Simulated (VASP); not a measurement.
# Ca7F16 (a cell with a defect) in VASP: single point with PBE

Aim: the single point of Ca7F16 (a cell with a defect) with PBE.

Everything below comes from runs of VASP 6.6.1. Logs are shortened: lines on timing, memory, paths and dates and some standing lists are left out, and cuts for length are marked.

## (1) The cell of the first run

The cell holds a defect, 23 atoms: a = 7.465 Å, b = 7.465 Å, c = 7.465 Å, α = 60.00°, β = 60.00°, γ = 60.00°.

## (2) Single point, PBE, collinear spin

INCAR reads:

```
PREC = Accurate
ENCUT = 520
EDIFF = 1E-6
ISMEAR = 0
SIGMA = 0.05
LREAL = F
LASPH = T
NELM = 200
ALGO = Normal
ISIF = 2
LWAVE = F
LCHARG = F
ISPIN = 2
MAGMOM = 0 0 0 1 0 0 0 0 0 0 0 0 0 0 0 0 0 0 0 0 0 0 0
LORBIT = 11
GGA = PE
NBANDS = 112
NELECT = 181.0
GGA_COMPAT = F
```

KPOINTS reads:

```
Automatic mesh
0
Gamma
  2 2 2
```

POSCAR reads:

```
Ca7F16
1.0
    0.0000000000      5.2786000000      5.2786000000
    5.2786000000      0.0000000000      5.2786000000
    5.2786000000      5.2786000000      0.0000000000
Ca F
7 16
Direct
    0.0003373272     -0.0002620629     -0.0006521000
    0.0002768192      0.0000341978      0.4989300187
   -0.0001156316      0.5003613274     -0.0002196138
    0.0014630821      0.4991985075      0.4996627524
    0.5001528495      0.0007692240     -0.0021497389
    0.5008411794     -0.0021925583      0.4988470010
    0.5009381214      0.4998686386     -0.0005073751
    0.1268322095      0.1268605151      0.1252033632
    0.3782913751      0.3750349298      0.3765542436
    0.1272473448      0.1255428608      0.6200822708
    0.3773498560      0.3779377439      0.8675035885
    0.1272923864      0.6204055044      0.1259389184
    0.3770559647      0.8689700248      0.3749533317
    0.1310403890      0.6232594252      0.6228817611
    0.3789815877      0.8735437547      0.8726913431
    0.6210508745      0.1260427581      0.1251342271
    0.8703395707      0.3768669333      0.3763919570
    0.6233460234      0.1303314861      0.6210769448
    0.8747687937      0.3780709864      0.8733412062
    0.6234862195      0.6239554841      0.1289778320
    0.8745972867      0.8731019819      0.3779032014
    0.6248125767      0.6216340878      0.6229987455
    0.8738766943      0.8741632495      0.8726499216
```

Potentials or basis: VASP PAW PBE potentials, release 64 (Ca_sv, F).

Run with:

```sh
$ cat potpaw_PBE.64/Ca_sv/POTCAR potpaw_PBE.64/F/POTCAR > POTCAR
$ mpirun -np 1 vasp_std > vasp.out
```

OUTCAR:

```text
PREC = Accurate
   ENCUT = 520
   EDIFF = 1E-6
   ISMEAR = 0
   LREAL = F
   LASPH = T
   NELM = 200
   ISIF = 2
   ISPIN = 2
   LORBIT = 11
   GGA = PE
   NELECT = 181.0

 ion  position               nearest neighbor table
   1  0.000  1.000  0.999-  19 2.31  21 2.31  15 2.31  23 2.31  10 2.31  16 2.31  12 2.31   8 2.31

   2  0.000  0.000  0.499-  10 2.28  21 2.28  23 2.28   8 2.28  14 2.30  13 2.30  17 2.30  18 2.30

   3  1.000  0.500  1.000-   8 2.28  12 2.28  23 2.28  19 2.28  20 2.29  17 2.30  14 2.30  11 2.30
[... 11 lines left out ...]
  10  0.127  0.126  0.620-   6 2.28   2 2.28   4 2.28   1 2.31
  11  0.377  0.378  0.868-   5 2.30   3 2.30   7 2.30
  12  0.127  0.620  0.126-   3 2.28   7 2.28   4 2.28   1 2.31
  13  0.377  0.869  0.375-   6 2.30   2 2.30   5 2.30
  14  0.131  0.623  0.623-   2 2.30   4 2.30   3 2.30
  15  0.379  0.874  0.873-   5 2.28   7 2.28   6 2.28   1 2.31
  16  0.621  0.126  0.125-   5 2.28   6 2.28   7 2.28   1 2.31
  17  0.870  0.377  0.376-   3 2.30   4 2.30   2 2.30
  18  0.623  0.130  0.621-   5 2.30   2 2.30   6 2.30
  19  0.875  0.378  0.873-   4 2.28   7 2.28   3 2.28   1 2.31
  20  0.623  0.624  0.129-   7 2.29   3 2.29   5 2.30
  21  0.875  0.873  0.378-   2 2.28   6 2.28   4 2.28   1 2.31
  22  0.625  0.622  0.623-   6 2.29   7 2.30   4 2.30
  23  0.874  0.874  0.873-   2 2.28   5 2.28   3 2.28   1 2.31

  LATTYP: Found a face centered cubic cell.
 ALAT       =    10.5572000000

  Lattice vectors:

 A1 = (   0.0000000000,   5.2786000000,   5.2786000000)
 A2 = (   5.2786000000,   0.0000000000,   5.2786000000)
 A3 = (   5.2786000000,   5.2786000000,   0.0000000000)

Analysis of symmetry for initial positions (statically):
=====================================================================
 Subroutine PRICEL returns:
 Original cell was already a primitive cell.

 Routine SETGRP: Setting up the symmetry group for a
 face centered cubic supercell.

 Subroutine GETGRP returns: Found  1 space group operations
 (whereof  1 operations were pure point group operations)
 out of a pool of 48 trial point group operations.

The static configuration has the point symmetry C_1 .

Analysis of symmetry for dynamics (positions and initial velocities):
=====================================================================
 Subroutine PRICEL returns:
 Original cell was already a primitive cell.

 Routine SETGRP: Setting up the symmetry group for a
 face centered cubic supercell.

 Subroutine GETGRP returns: Found  1 space group operations
 (whereof  1 operations were pure point group operations)
 out of a pool of 48 trial point group operations.
[... 183 lines left out ...]
  ext. energy  EPLUGINS =         0.00000000
  ---------------------------------------------------
  free energy    TOTEN  =      -120.48534546 eV

  energy without entropy =     -120.46393329  energy(sigma->0) =     -120.47463937

 E-fermi :  -1.1936     XC(G=0):  -9.7527

 val. band max:       -1.2127144648   @ k =   0.0000   0.0000   0.0000
 cond. band min:      -1.1708510713   @ k =   0.0000   0.0000   0.0000
 fundamental gap:      0.0418633936
 Fermi energy:        -1.1935556539

 spin component 1

 k-point     1 :       0.0000    0.0000    0.0000
  band No.  band energies     occupation
      1     -36.9049      1.00000
      2     -36.6089      1.00000
      3     -36.5705      1.00000
      4     -36.5705      1.00000
      5     -36.5698      1.00000
      6     -36.5506      1.00000
[... 829 lines left out ...]
    101       8.7523      0.00000
    102       8.7534      0.00000
 Fermi energy:        -1.1935556539

 spin component 2

 k-point     1 :       0.0000    0.0000    0.0000
  band No.  band energies     occupation
      1     -36.9029      1.00000
      2     -36.6107      1.00000
      3     -36.5730      1.00000
      4     -36.5729      1.00000
      5     -36.5722      1.00000
      6     -36.5533      1.00000
[... 829 lines left out ...]
    101       8.7776      0.00000
    102       8.7787      0.00000
 [bands above 102 left out]

------------------------ aborting loop because EDIFF is reached ----------------------------------------

  FORCE on cell =-STRESS in cart. coord.  units (eV):
  Direction    XX          YY          ZZ          XY          YZ          ZX
  --------------------------------------------------------------------------------------
  -------------------------------------------------------------------------------------
  Total       14.5131468     14.4759779     14.4876082     -0.0038348      0.0108499     -0.0002812
  in kB       79.0470953     78.8446516     78.9079967     -0.0208866      0.0590951     -0.0015315
  external PRESSURE =      78.9332479 kB  Pullay stress =       0.0000000 kB

 VOLUME and BASIS-vectors are now :
 -----------------------------------------------------------------------------
  energy-cutoff  :      520.00
  volume of cell :      294.16
      direct lattice vectors                 reciprocal lattice vectors
     0.000000000  5.278600000  5.278600000    -0.094722085  0.094722085  0.094722085
     5.278600000  0.000000000  5.278600000     0.094722085 -0.094722085  0.094722085
     5.278600000  5.278600000  0.000000000     0.094722085  0.094722085 -0.094722085

 POSITION                                       TOTAL-FORCE (eV/Angst)
 -----------------------------------------------------------------------------------
     10.55237      5.27694      5.27900        -0.006952      0.001477      0.004371
      2.63383      2.63511      0.00164         0.005494     -0.004215      0.004247
      7.91865     10.55543      7.91920        -0.005655      0.001740      0.007986
      5.27259      2.64524      2.64279        -0.002109      0.002240      0.001201
      5.27131      7.90736      2.64417        -0.001094      0.002159      0.002058
      7.90024      5.27695      7.91077         0.016346     -0.001035      0.010607
[... 15 lines left out ...]
      6.56992      6.58670      6.57949        -0.014276     -0.013371     -0.011737
      9.22073      9.21922      9.22720        -0.000017     -0.000773      0.001938
 -----------------------------------------------------------------------------------
    total drift:                               -0.000622     -0.000912      0.000027

  FREE ENERGIE OF THE ION-ELECTRON SYSTEM (eV)
  ---------------------------------------------------
  free  energy   TOTEN  =      -120.4853454611 eV

  energy  without entropy=     -120.4639332885  energy(sigma->0) =     -120.47463937

 total charge

# of ion       s       p       d       tot
------------------------------------------
    1        2.025   5.879   0.237   8.141
    2        2.027   5.885   0.254   8.166
    3        2.027   5.885   0.254   8.166
    4        2.027   5.885   0.254   8.166
    5        2.027   5.885   0.254   8.166
    6        2.027   5.885   0.254   8.166
[... 15 lines left out ...]
   22        1.745   4.281   0.000   6.026
   23        1.738   4.386   0.000   6.124
--------------------------------------------------
tot         42.044 110.511   1.764 154.319

 magnetization (x)

# of ion       s       p       d       tot
------------------------------------------
    1       -0.000   0.001   0.002   0.002
    2       -0.001   0.000  -0.004  -0.004
    3       -0.001   0.000  -0.004  -0.004
    4       -0.001   0.000  -0.004  -0.004
    5       -0.001   0.000  -0.004  -0.004
    6       -0.001   0.000  -0.004  -0.004
[... 15 lines left out ...]
   22        0.002   0.276   0.000   0.278
   23        0.000   0.060   0.000   0.060
--------------------------------------------------
tot          0.017   2.708  -0.020   2.705
```

OSZICAR:

```text
N       E                     dE             d eps       ncg     rms          rms(c)
DAV:   1     0.216751994577E+04    0.21675E+04   -0.98794E+04  3584   0.166E+03
DAV:   2     0.682110521793E+02   -0.20993E+04   -0.20502E+04  4312   0.494E+02
DAV:   3    -0.116028413698E+03   -0.18424E+03   -0.18266E+03  4152   0.157E+02
[... 27 lines left out ...]
DAV:  31    -0.120485310428E+03   -0.60801E-04   -0.19525E-04  4016   0.571E-02    0.799E-02
DAV:  32    -0.120485325015E+03   -0.14587E-04   -0.11127E-04  4168   0.368E-02    0.569E-02
DAV:  33    -0.120485334768E+03   -0.97531E-05   -0.22214E-05  3888   0.231E-02    0.583E-02
DAV:  34    -0.120485339395E+03   -0.46264E-05   -0.27209E-05  3888   0.193E-02    0.336E-02
DAV:  35    -0.120485344785E+03   -0.53901E-05   -0.17995E-05  3728   0.176E-02    0.273E-02
DAV:  36    -0.120485345461E+03   -0.67613E-06   -0.48701E-06  3560   0.862E-03
   1 F= -.12048535E+03 E0= -.12047464E+03  d E =-.214122E-01  mag=     3.0002
```

It took 34 min on 1 thread of Intel Xeon Platinum 8259CL at 2.50GHz (Skylake/Cascade Lake), shared host; peak memory 0.77 GiB.

Results:

* Free energy: -120.4853 eV
* Largest force: 0.023 eV/Å
* Net moment: 3.00 μB per cell
* Site moments: Ca +0.00, -0.00 (each value once); F +0.06, +0.28 (each value once) μB
* Valence electrons inside the program's atomic spheres: Ca 8.14, 8.17 (each value once); F 6.12, 6.02, 6.03 (each value once)

Forces in eV/Å, atoms in the order of the input:
```
Ca  -0.007  0.001  0.004
Ca   0.005 -0.004  0.004
Ca  -0.006  0.002  0.008
Ca  -0.002  0.002  0.001
Ca  -0.001  0.002  0.002
Ca   0.016 -0.001  0.011
Ca  -0.009 -0.002 -0.017
F   -0.001 -0.008 -0.010
F    0.008  0.010  0.013
F    0.000  0.002 -0.006
F   -0.001 -0.005  0.004
F    0.005 -0.002  0.005
F   -0.012  0.010 -0.008
F   -0.013  0.009  0.007
F   -0.005 -0.002  0.001
F    0.001  0.007  0.007
F    0.008 -0.010 -0.014
F    0.007 -0.010  0.007
F    0.009  0.001  0.002
F    0.016  0.013 -0.009
F   -0.005 -0.002 -0.002
F   -0.014 -0.013 -0.012
F    0.000 -0.001  0.002
```

Levels at points of the mesh, in eV from the Fermi level:
Spin up:
```csv
k point,band 90,band 91,band 92,band 93,band 94,band 95
"(0.00, 0.00, 0.00)",-0.35,-0.22,-0.22,8.08,8.57,8.73
"(0.50, 0.00, 0.00)",-0.66,-0.61,-0.60,8.83,8.89,8.99
"(0.00, 0.50, 0.00)",-0.66,-0.60,-0.60,8.83,8.89,8.99
"(0.00, 0.00, 0.50)",-0.66,-0.61,-0.60,8.83,8.89,8.99
"(0.50, 0.50, 0.50)",-0.66,-0.61,-0.60,8.83,8.89,8.99
"(0.50, 0.50, 0.00)",-0.45,-0.39,-0.32,8.76,9.05,9.10
"(0.00, 0.50, 0.50)",-0.45,-0.39,-0.32,8.76,9.05,9.10
"(0.50, 0.00, 0.50)",-0.45,-0.39,-0.32,8.76,9.05,9.10
```
Spin down:
```tsv
k point	band 86	band 87	band 88	band 89	band 90	band 91	band 92	band 93
(0.00, 0.00, 0.00)	-0.11	-0.02	-0.02	-0.02	0.02	0.02	0.37	8.16
(0.50, 0.00, 0.00)	-0.30	-0.25	-0.25	-0.04	-0.04	0.04	0.08	8.93
(0.00, 0.50, 0.00)	-0.30	-0.25	-0.25	-0.04	-0.04	0.04	0.08	8.93
(0.00, 0.00, 0.50)	-0.30	-0.25	-0.25	-0.04	-0.04	0.04	0.08	8.93
(0.50, 0.50, 0.50)	-0.30	-0.25	-0.25	-0.04	-0.04	0.04	0.08	8.93
(0.50, 0.50, 0.00)	-0.12	-0.09	-0.08	0.07	0.12	0.12	0.22	8.86
(0.00, 0.50, 0.50)	-0.12	-0.09	-0.08	0.07	0.12	0.12	0.22	8.86
(0.50, 0.00, 0.50)	-0.12	-0.09	-0.08	0.07	0.12	0.12	0.22	8.86
```

Caveat: the k points lie up to 0.52 Å⁻¹ apart; the cell carries a net charge on a neutralising background, which shifts energy and pressure; the cell is charged against a uniform background, so pressure and absolute levels hang on convention.
